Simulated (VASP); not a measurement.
# Co (P6_3/mmc) in VASP: further runs, part 2 of 2

VASP 6.6.1. Earlier steps stand in the parts before.

## 3. Single point, r2SCAN

File POSCAR:

```
Co
1.0
    2.4271453599      0.0000000000      0.0000000000
   -1.2135726799      2.1019695403      0.0000000000
    0.0000000000      0.0000000000      3.9126468420
Co
2
Direct
    0.3333333333      0.6666666667      0.2500000000
    0.6666666667      0.3333333333      0.7500000000
```

File INCAR.step1:

```
SYSTEM = Co
PREC     = Accurate       ! precision mode
ENCUT    = 520            ! plane-wave cutoff, eV
ISMEAR   = 0              ! smearing method
SIGMA    = 0.3            ! smearing width, eV
LREAL    = .False.        ! projectors in reciprocal space
LASPH    = .True.         ! aspherical terms in the spheres
NELM     = 100            ! most SCF steps
NBANDS   = 16             ! bands
GGA      = PE             ! functional
ALGO     = Normal         ! electronic algorithm
EDIFF    = 1E-4           ! SCF threshold, eV
LWAVE    = .True.         ! write WAVECAR
LCHARG   = .False.        ! write CHGCAR
```

File INCAR.step2:

```
SYSTEM = Co
PREC     = Accurate       ! precision mode
ENCUT    = 520            ! plane-wave cutoff, eV
EDIFF    = 1E-7           ! SCF threshold, eV
ISMEAR   = 0              ! smearing method
SIGMA    = 0.3            ! smearing width, eV
LREAL    = .False.        ! projectors in reciprocal space
LASPH    = .True.         ! aspherical terms in the spheres
NELM     = 100            ! most SCF steps
ALGO     = Normal         ! electronic algorithm
ISIF     = 2              ! what is computed and relaxed
LWAVE    = .False.        ! write WAVECAR
LCHARG   = .True.         ! write CHGCAR
METAGGA  = R2SCAN         ! meta-GGA
LMIXTAU  = .True.       
LELF     = .True.         ! ELF
LVHAR    = .True.       
NBANDS   = 16             ! bands
ISTART   = 1
```

File KPOINTS:

```
regular mesh
0
Gamma
  15 15 8
  0 0 0
```

Potentials or basis: VASP PAW PBE potentials, release 64 (Co).

Command:

```
$ cat potpaw_PBE.64/Co/POTCAR > POTCAR
$ cp INCAR.step1 INCAR
$ mpirun -np 1 vasp_std > vasp.out
$ cp INCAR.step2 INCAR
$ mpirun -np 1 vasp_std > vasp.out
```

OUTCAR:

```text
SYSTEM = Co
   PREC = Accurate
   ENCUT = 520
   EDIFF = 1E-7
   ISMEAR = 0
   LREAL = .False.
   LASPH = .True.
   NELM = 100
   ISIF = 2
   METAGGA = R2SCAN
   ISTART = 1

 ion  position               nearest neighbor table
   1  0.333  0.667  0.250-   2 2.41   2 2.41   2 2.41   2 2.41   2 2.41   2 2.41
   2  0.667  0.333  0.750-   1 2.41   1 2.41   1 2.41   1 2.41   1 2.41   1 2.41

  LATTYP: Found a hexagonal cell.
 ALAT       =     2.4271453599
 C/A-ratio  =     1.6120364716

  Lattice vectors:

 A1 = (   2.4271453599,   0.0000000000,   0.0000000000)
 A2 = (  -1.2135726799,   2.1019695403,   0.0000000000)
 A3 = (   0.0000000000,   0.0000000000,   3.9126468420)

Analysis of symmetry for initial positions (statically):
=====================================================================
 Subroutine PRICEL returns:
 Original cell was already a primitive cell.

 Routine SETGRP: Setting up the symmetry group for a
 hexagonal supercell.

 Subroutine GETGRP returns: Found 24 space group operations
 (whereof 12 operations were pure point group operations)
 out of a pool of 24 trial point group operations.

The static configuration has the point symmetry D_3d.
 The point group associated with its full space group is D_6h.

Analysis of symmetry for dynamics (positions and initial velocities):
=====================================================================
 Subroutine PRICEL returns:
 Original cell was already a primitive cell.

 Routine SETGRP: Setting up the symmetry group for a
 hexagonal supercell.

 Subroutine GETGRP returns: Found 24 space group operations
 (whereof 12 operations were pure point group operations)
 out of a pool of 24 trial point group operations.

The dynamic configuration has the point symmetry D_3d.
 The point group associated with its full space group is D_6h.

 Subroutine INISYM returns: Found 24 space group operations
 (whereof 12 operations are pure point group operations),
 and found     1 'primitive' translations

[... 115 lines left out ...]
  volume/ion in A,a.u.               =       9.98        67.35
  Fermi-wavevector in a.u.,A,eV,Ry     =   1.581617  2.988823 34.035150  2.501513
  Thomas-Fermi vector in A             =   2.681665
   LORBIT       =      0    0 simple, 1 ext, 2 COOP (PROOUT), +10 PAW based schemes
   METAGGA = R2SCAN    functional components
   LHFCALC =     F    Hartree Fock is set to
   AEXX    =    0.0000 exact exchange contribution
   IVDW    =     0    specifies the selected vdW correction
   LEPSILON=     F    determine dielectric tensor
   LRPA    =     F    only Hartree local field effects (RPA)
 non-spin polarized calculation
 Gauss-broadening in eV      SIGMA  =   0.30
  energy-cutoff  :      520.00
  volume of cell :       19.96
 maximum number of plane-waves:       556
 NGX is ok and might be reduce to    18
   NGX =  9   NGY =  9   NGZ = 15

 number of electron      17.9999995 magnetization

 Free energy of the ion-electron system (eV)
  ---------------------------------------------------
  ext. energy  EPLUGINS =         0.00000000
  ---------------------------------------------------
  free energy    TOTEN  =       -25.52642217 eV

  energy without entropy =      -25.29745587  energy(sigma->0) =      -25.41193902

 E-fermi :  11.2584     XC(G=0): -15.1889

 val. band max:       11.2576710204   @ k =   0.3333   0.0667   0.3750
 cond. band min:      11.2606482726   @ k =   0.3333   0.2667   0.1250
 fundamental gap:      0.0029772523
 Fermi energy:        11.2584278934

 k-point     1 :       0.0000    0.0000    0.0000
  band No.  band energies     occupation
      1       1.4578      2.00000
      2       5.9848      2.00000
      3       9.2246      2.00000
      4       9.2365      2.00000
      5       9.2366      2.00000
      6       9.6315      2.00000
[... 433 lines left out ...]
      3       7.0560      2.00000
      4       8.0787      2.00000
      5       8.8144      2.00000
      6       9.0624      2.00000
[... 8 lines left out ...]
     15      24.1978      0.00000
     16      26.0085      0.00000

 [... further k-points ...]

------------------------ aborting loop because EDIFF is reached ----------------------------------------

  FORCE on cell =-STRESS in cart. coord.  units (eV):
  Direction    XX          YY          ZZ          XY          YZ          ZX
  --------------------------------------------------------------------------------------
  -------------------------------------------------------------------------------------
  Total        0.0763980      0.0763980      0.0518864      0.0000000     -0.0000000      0.0000000
  in kB        6.1319640      6.1319640      4.1645796      0.0000000     -0.0000000      0.0000000
  external PRESSURE =       5.4761692 kB  Pullay stress =       0.0000000 kB

 VOLUME and BASIS-vectors are now :
 -----------------------------------------------------------------------------
  energy-cutoff  :      520.00
  volume of cell :       19.96
      direct lattice vectors                 reciprocal lattice vectors
     2.427145360  0.000000000  0.000000000     0.412006638  0.237872143  0.000000000
    -1.213572680  2.101969540  0.000000000     0.000000000  0.475744287  0.000000000
     0.000000000  0.000000000  3.912646842     0.000000000  0.000000000  0.255581462

 POSITION                                       TOTAL-FORCE (eV/Angst)
 -----------------------------------------------------------------------------------
     -0.00000      1.40131      0.97816        -0.000000     -0.000000      0.000000
      1.21357      0.70066      2.93449         0.000000      0.000000      0.000000
 -----------------------------------------------------------------------------------
    total drift:                                0.000000     -0.000000     -0.000000

  FREE ENERGIE OF THE ION-ELECTRON SYSTEM (eV)
  ---------------------------------------------------
  free  energy   TOTEN  =       -25.5264221711 eV

  energy  without entropy=      -25.2974558719  energy(sigma->0) =      -25.41193902
```

OUTCAR.step1:

```text
SYSTEM = Co
   PREC = Accurate
   ENCUT = 520
   ISMEAR = 0
   LREAL = .False.
   LASPH = .True.
[... 681 lines left out ...]
     -0.00000      1.40131      0.97816        -0.000000      0.000000      0.000000
      1.21357      0.70066      2.93449         0.000000     -0.000000      0.000000
 -----------------------------------------------------------------------------------
    total drift:                                0.000000     -0.000000     -0.000000

  FREE ENERGIE OF THE ION-ELECTRON SYSTEM (eV)
  ---------------------------------------------------
  free  energy   TOTEN  =       -13.7441775770 eV

  energy  without entropy=      -13.5109437712  energy(sigma->0) =      -13.62756067
```

OSZICAR.step1:

```text
N       E                     dE             d eps       ncg     rms          rms(c)
DAV:   1     0.762535664791E+02    0.76254E+02   -0.84869E+03  4408   0.157E+03
DAV:   2    -0.140187708919E+02   -0.90272E+02   -0.82774E+02  4368   0.243E+02
DAV:   3    -0.162152930773E+02   -0.21965E+01   -0.21453E+01  5376   0.517E+01
DAV:   4    -0.162510945538E+02   -0.35801E-01   -0.35791E-01  6128   0.510E+00
DAV:   5    -0.162513282717E+02   -0.23372E-03   -0.23371E-03  5416   0.409E-01    0.155E+01
DAV:   6    -0.141163410391E+02    0.21350E+01   -0.10266E+01  4664   0.693E+01    0.463E+00
DAV:   7    -0.137873679424E+02    0.32897E+00   -0.13531E+00  5072   0.234E+01    0.213E+00
DAV:   8    -0.137495274655E+02    0.37840E-01   -0.18684E-02  6952   0.250E+00    0.659E-01
DAV:   9    -0.137441628842E+02    0.53646E-02   -0.11534E-03  6312   0.391E-01    0.579E-02
DAV:  10    -0.137441775770E+02   -0.14693E-04   -0.70639E-05  3536   0.105E-01
   1 F= -.13744178E+02 E0= -.13627561E+02  d E =-.233234E+00
```

Run time: 2.6 min. Hardware: 1 thread of Intel Xeon Platinum 8259CL at 2.50GHz (Skylake/Cascade Lake), shared host; peak memory 0.16 GiB.

Results:

| Item | Value |
| --- | --- |
| Free energy | -25.5264 eV |
| Pressure | 0.5 GPa |
| Band gap on the k mesh | zero (bands 9 and 10 overlap by 1.69 eV) |

Stress tensor (GPa, compression positive):
```
0.61 0.00 0.00
0.00 0.61 0.00
0.00 0.00 0.42
```

Levels at points of the mesh, in eV from the Fermi level:
```
           k point  band 7  band 8  band 9  band 10  band 11  band 12
(0.00, 0.00, 0.00)   -1.63   -1.23   -1.23    -0.15     0.12     0.12
(0.00, 0.00, 0.50)   -2.11   -2.11   -0.25    -0.25    -0.25    -0.25
```

Caveat: so wide a smearing shifts energies and pressures; the PAW data sets were made with another functional, which shifts forces and pressure a little; the run has no spin polarisation.
